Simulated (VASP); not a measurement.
# SiO2 (P3_121) in VASP: single point with PBE

Aim: the single point of SiO2 with PBE.

All numbers are computed with VASP 6.6.1; they aren't measurements. Logs are shortened: lines on timing, memory, paths and dates and some standing lists are left out, and cuts for length are marked.

## Step 1: The cell of the first run

It takes space group P3_121 (No. 152, trigonal). The conventional cell has a = 4.866 Å, b = 4.866 Å, c = 5.365 Å, α = 90.00°, β = 90.00°, γ = 120.00°. Within 2.2 Å of Si (site symmetry 2) lie 4 O at 1.62 to 1.63 Å. O (site symmetry 1) has 2 Si at 1.62 to 1.63 Å within 2.2 Å.

## Step 2: Single point, PBE (strained cell)

The input, INCAR:

```
SYSTEM = SiO2
PREC     = Accurate       ! precision mode
ENCUT    = 600            ! plane-wave cutoff, eV
EDIFF    = 1E-6           ! SCF threshold, eV
ISMEAR   = 0              ! smearing method
SIGMA    = 0.02           ! smearing width, eV
LREAL    = .False.        ! projectors in reciprocal space
LASPH    = .True.         ! aspherical terms in the spheres
NELM     = 120            ! most SCF steps
ALGO     = Normal         ! electronic algorithm
ISIF     = 2              ! what is computed and relaxed
LWAVE    = .False.        ! write WAVECAR
LCHARG   = .True.         ! write CHGCAR
GGA      = PE             ! functional
LELF     = .True.         ! ELF
LVHAR    = .True.       
NBANDS   = 34             ! bands
GGA_COMPAT= .False.
```

The input, KPOINTS:

```
Automatic mesh
0
Gamma
  6 6 4
  0 0 0
```

The input, POSCAR:

```
SiO2
1.0
    4.8661642979      0.0000000000      0.0000000000
   -2.4330821489      4.2142219010      0.0000000000
    0.0000000000      0.0000000000      5.3653929690
Si O
3 6
Direct
    0.5383403812      0.0000000000      0.3333333333
    0.0000000000      0.5383403812      0.6666666667
    0.4616596188      0.4616596188      0.0000000000
    0.4077357752      0.1266656872      0.1072527883
    0.8733343128      0.2810700879      0.4405861216
    0.7189299121      0.5922642248      0.7739194549
    0.1266656872      0.4077357752      0.8927472117
    0.2810700879      0.8733343128      0.5594138784
    0.5922642248      0.7189299121      0.2260805451
```

Potentials or basis: VASP PAW PBE potentials, release 64 (Si, O).

The run is started by

```bash
$ cat potpaw_PBE.64/Si/POTCAR potpaw_PBE.64/O/POTCAR > POTCAR
$ mpirun -np 1 vasp_std > vasp.out
```

OUTCAR:

```text
SYSTEM = SiO2
   PREC = Accurate
   ENCUT = 600
   EDIFF = 1E-6
   ISMEAR = 0
   LREAL = .False.
   LASPH = .True.
   NELM = 120
   ISIF = 2
   GGA = PE

 ion  position               nearest neighbor table
   1  0.538  0.000  0.333-   9 1.62   5 1.62   4 1.63   8 1.63   3 3.04   3 3.04   2 3.04   2 3.04

   2  0.000  0.538  0.667-   6 1.62   8 1.62   7 1.63   5 1.63   3 3.04   3 3.04   1 3.04   1 3.04

   3  0.462  0.462  0.000-   7 1.62   4 1.62   6 1.63   9 1.63   2 3.04   1 3.04   2 3.04   1 3.04

   4  0.408  0.127  0.107-   3 1.62   1 1.63
   5  0.873  0.281  0.441-   1 1.62   2 1.63
   6  0.719  0.592  0.774-   2 1.62   3 1.63
   7  0.127  0.408  0.893-   3 1.62   2 1.63
   8  0.281  0.873  0.559-   2 1.62   1 1.63
   9  0.592  0.719  0.226-   1 1.62   3 1.63

  LATTYP: Found a hexagonal cell.
 ALAT       =     4.8661642979
 C/A-ratio  =     1.1025918240

  Lattice vectors:

 A1 = (   4.8661642979,   0.0000000000,   0.0000000000)
 A2 = (  -2.4330821489,   4.2142219010,   0.0000000000)
 A3 = (   0.0000000000,   0.0000000000,   5.3653929690)

Analysis of symmetry for initial positions (statically):
=====================================================================
 Subroutine PRICEL returns:
 Original cell was already a primitive cell.

 Routine SETGRP: Setting up the symmetry group for a
 hexagonal supercell.

 Subroutine GETGRP returns: Found  6 space group operations
 (whereof  2 operations were pure point group operations)
 out of a pool of 24 trial point group operations.

The static configuration has the point symmetry C_2 .
 The point group associated with its full space group is D_3 .

Analysis of symmetry for dynamics (positions and initial velocities):
=====================================================================
 Subroutine PRICEL returns:
 Original cell was already a primitive cell.

 Routine SETGRP: Setting up the symmetry group for a
 hexagonal supercell.

 Subroutine GETGRP returns: Found  6 space group operations
 (whereof  2 operations were pure point group operations)
 out of a pool of 24 trial point group operations.

The dynamic configuration has the point symmetry C_2 .
 The point group associated with its full space group is D_3 .

 Subroutine INISYM returns: Found  6 space group operations
 (whereof  2 operations are pure point group operations),
 and found     1 'primitive' translations

----------------------------------------------------------------------------------------

                                     Primitive cell

  volume of cell :     110.0286

  direct lattice vectors                    reciprocal lattice vectors
     4.866164298  0.000000000  0.000000000     0.205500665  0.118645864  0.000000000
    -2.433082149  4.214221901  0.000000000     0.000000000  0.237291729  0.000000000
     0.000000000  0.000000000  5.365392969     0.000000000  0.000000000  0.186379638

  length of vectors
     4.866164298  4.866164298  5.365392969     0.237291729  0.237291729  0.186379638

  position of ions in fractional coordinates (direct lattice)
     0.538340381  0.000000000  0.333333333
     1.000000000  0.538340381  0.666666667
     0.461659619  0.461659619  0.000000000
     0.407735775  0.126665687  0.107252788
     0.873334313  0.281070088  0.440586122
     0.718929912  0.592264225  0.773919455
     0.126665687  0.407735775  0.892747212
     0.281070088  0.873334313  0.559413878
     0.592264225  0.718929912  0.226080545

  ion indices of the primitive-cell ions
   primitive index   ion index
                 1           1
                 2           2
                 3           3
                 4           4
                 5           5
                 6           6
                 7           7
                 8           8
                 9           9

----------------------------------------------------------------------------------------

 KPOINTS: Automatic mesh

Automatic generation of k-mesh.
 Grid dimensions read from file:
 generate k-points for:    6    6    4

 Generating k-lattice:

  Cartesian coordinates                     Fractional coordinates (reciprocal lattice)
     0.034250111  0.019774311  0.000000000     0.166666667 -0.000000000  0.000000000
     0.000000000  0.039548621  0.000000000     0.000000000  0.166666667  0.000000000
     0.000000000  0.000000000  0.046594910     0.000000000  0.000000000  0.250000000

  Length of vectors
     0.039548621  0.039548621  0.046594910

  Shift w.r.t. Gamma in fractional coordinates (k-lattice)
     0.000000000  0.000000000  0.000000000

 Subroutine IBZKPT returns following result:
 ===========================================

 Found     24 irreducible k-points:

 Following reciprocal coordinates:
            Coordinates               Weight
  0.000000  0.000000  0.000000      1.000000
  0.166667 -0.000000  0.000000      6.000000
  0.333333 -0.000000  0.000000      6.000000
  0.500000  0.000000  0.000000      3.000000
  0.166667  0.166667  0.000000      6.000000
  0.333333  0.166667  0.000000     12.000000
[... 16 lines left out ...]
  0.333333  0.166667  0.500000     12.000000
  0.333333  0.333333  0.500000      2.000000
   k-points           NKPTS =     24   k-points in BZ     NKDIM =     24   number of bands    NBANDS=     34
   number of dos      NEDOS =    301   number of ions     NIONS =      9
   total plane-waves  NPLWV =  76800
   dimension x,y,z NGX =    40 NGY =   40 NGZ =   48
   dimension x,y,z NGXF=    80 NGYF=   80 NGZF=   96
   ions per type =               3   6
   NGX,Y,Z   is equivalent  to a cutoff of  13.67, 13.67, 14.87 a.u.
   NGXF,Y,Z  is equivalent  to a cutoff of  27.33, 27.33, 29.75 a.u.
 SYSTEM =  SiO2
   PREC   = accura    normal or accurate (medium, high low for compatibility)
   ISTART =      0    job   : 0-new  1-cont  2-samecut
   ICHARG =      2    charge: 1-file 2-atom 10-const
   ISPIN  =      1    spin polarized calculation?
   LNONCOLLINEAR =      F non collinear calculations
   LSORBIT =      F    spin-orbit coupling
   LASPH  =      T    aspherical Exc in radial PAW
   ENCUT  =  600.0 eV  44.10 Ry    6.64 a.u.   9.72  9.72 10.72*2*pi/ulx,y,z
   NELM   =    120;   NELMIN=  2; NELMDL= -5     # of ELM steps
   EDIFF  = 0.1E-05   stopping-criterion for ELM
   LREAL  =      F    real-space projection
   EDIFFG = 0.1E-04   stopping-criterion for IOM
   NSW    =      0    number of steps for IOM
   IBRION =     -1    ionic relax: 0-MD 1-quasi-New 2-CG
   NFREE  =      0    steps in history (QN), initial steepest desc. (CG)
   ISIF   =      2    stress and relaxation
   ISYM   =      2    0-nonsym 1-usesym 2-fastsym
   POTIM  = 0.5000    time-step for ionic-motion
   TEBEG  =    0.0;   TEEND  =   0.0 temperature during run
   PSTRESS=    0.0 pullay stress
   NELECT =      48.0000    total number of electrons
   NUPDOWN=      -1.0000    fix difference up-down
   EMIN   =  10.00;   EMAX   =-10.00  energy-range for DOS
   EFERMI =   0.00;   METHOD = LEGACY
   ISMEAR =     0;   SIGMA  =   0.02  broadening in eV -4-tet -1-fermi 0-gaus
   EFERMI_NEDOS =   21; number of points for ismear=-14 and -15
   IALGO  =     38    algorithm
   IMIX   =      4    mixing-type and parameters
     AMIX     =   0.40;   BMIX     =  1.00
     AMIX_MAG =   1.60;   BMIX_MAG =  1.00
  volume/ion in A,a.u.               =      12.23        82.50
  Fermi-wavevector in a.u.,A,eV,Ry     =   1.241614  2.346311 20.974821  1.541606
  Thomas-Fermi vector in A             =   2.376004
   LORBIT       =      0    0 simple, 1 ext, 2 COOP (PROOUT), +10 PAW based schemes
   GGA     = PE    functional components
   LHFCALC =     F    Hartree Fock is set to
   AEXX    =    0.0000 exact exchange contribution
   IVDW    =     0    specifies the selected vdW correction
   LEPSILON=     F    determine dielectric tensor
   LRPA    =     F    only Hartree local field effects (RPA)
 non-spin polarized calculation
 Gauss-broadening in eV      SIGMA  =   0.02
  energy-cutoff  :      600.00
  volume of cell :      110.03
 maximum number of plane-waves:      3690
 NGX is ok and might be reduce to    40
   NGX = 19   NGY = 19   NGZ = 21

 number of electron      48.0000009 magnetization

 Free energy of the ion-electron system (eV)
  ---------------------------------------------------
  ext. energy  EPLUGINS =         0.00000000
  ---------------------------------------------------
  free energy    TOTEN  =       -71.04160401 eV

  energy without entropy =      -71.04160401  energy(sigma->0) =      -71.04160401

 E-fermi :   1.4691     XC(G=0):  -9.4133

 val. band max:        1.3374036293   @ k =   0.3333   0.3333   0.0000
 cond. band min:       7.2627751998   @ k =   0.0000   0.0000   0.0000
 fundamental gap:      5.9253715704
 Fermi energy:         1.4690884037

 k-point     1 :       0.0000    0.0000    0.0000
  band No.  band energies     occupation
      1     -18.0317      2.00000
      2     -16.4902      2.00000
      3     -16.4902      2.00000
      4     -15.8461      2.00000
      5     -15.8461      2.00000
      6     -15.8113      2.00000
[... 26 lines left out ...]
     33      13.5011      0.00000
     34      13.7276      0.00000

 k-point     2 :       0.1667   -0.0000    0.0000
  band No.  band energies     occupation
      1     -17.9468      2.00000
      2     -16.5749      2.00000
      3     -16.4792      2.00000
      4     -15.8839      2.00000
      5     -15.8625      2.00000
      6     -15.8133      2.00000
[... 26 lines left out ...]
     33      13.4291      0.00000
     34      13.8161      0.00000
[... 775 lines left out ...]
     33      12.7200      0.00000
     34      13.1647      0.00000

 k-point    24 :       0.3333    0.3333    0.5000
  band No.  band energies     occupation
      1     -17.4012      2.00000
      2     -16.7921      2.00000
      3     -16.7921      2.00000
      4     -15.9602      2.00000
      5     -15.9080      2.00000
      6     -15.9080      2.00000
[... 26 lines left out ...]
     33      13.0087      0.00000
     34      13.0801      0.00000

------------------------ aborting loop because EDIFF is reached ----------------------------------------

  FORCE on cell =-STRESS in cart. coord.  units (eV):
  Direction    XX          YY          ZZ          XY          YZ          ZX
  --------------------------------------------------------------------------------------
  -------------------------------------------------------------------------------------
  Total        2.2941174      2.2941174      2.5482779      0.0000000     -0.0000000     -0.0000000
  in kB       33.4056955     33.4056955     37.1066426      0.0000000     -0.0000000     -0.0000000
  external PRESSURE =      34.6393446 kB  Pullay stress =       0.0000000 kB

 VOLUME and BASIS-vectors are now :
 -----------------------------------------------------------------------------
  energy-cutoff  :      600.00
  volume of cell :      110.03
      direct lattice vectors                 reciprocal lattice vectors
     4.866164298  0.000000000  0.000000000     0.205500665  0.118645864  0.000000000
    -2.433082149  4.214221901  0.000000000     0.000000000  0.237291729  0.000000000
     0.000000000  0.000000000  5.365392969     0.000000000  0.000000000  0.186379638

 POSITION                                       TOTAL-FORCE (eV/Angst)
 -----------------------------------------------------------------------------------
      2.61965      0.00000      1.78846         0.016457      0.000000      0.000000
     -1.30983      2.26869      3.57693        -0.008229      0.014253      0.000000
      1.12326      1.94554      0.00000        -0.008229     -0.014253      0.000000
      1.67592      0.53380      0.57545         0.008084      0.005635      0.007160
      3.56592      1.18449      2.36392        -0.008922      0.004183      0.007160
      2.05740      2.49593      4.15238         0.000838     -0.009818      0.007160
     -0.37568      1.71829      4.78994         0.000838      0.009818     -0.007160
     -0.75716      3.68042      3.00148         0.008084     -0.005635     -0.007160
      1.13284      3.02973      1.21301        -0.008922     -0.004183     -0.007160
 -----------------------------------------------------------------------------------
    total drift:                                0.000001      0.000002     -0.000000

  FREE ENERGIE OF THE ION-ELECTRON SYSTEM (eV)
  ---------------------------------------------------
  free  energy   TOTEN  =       -71.0416040075 eV

  energy  without entropy=      -71.0416040075  energy(sigma->0) =      -71.04160401
```

It took 1.9 min on 1 thread of Intel Xeon 8481C, shared host; peak memory 0.29 GiB.

Results:

```yaml
Free_energy: -71.0416 eV
Pressure: 3.5 GPa
Largest_force: 0.016 eV/Å
Band_gap_on_the_k_mesh: 5.93 eV (least direct gap 6.18 eV)
```

Forces on the atoms (eV/Å):
```
Si   0.016  0.000  0.000
Si  -0.008  0.014  0.000
Si  -0.008 -0.014  0.000
O    0.008  0.006  0.007
O   -0.009  0.004  0.007
O    0.001 -0.010  0.007
O    0.001  0.010 -0.007
O    0.008 -0.006 -0.007
O   -0.009 -0.004 -0.007
```

Caveat: the cell differs from its parent crystal (strained cell); the cell stands under pressure. A k mesh can miss the band edges.
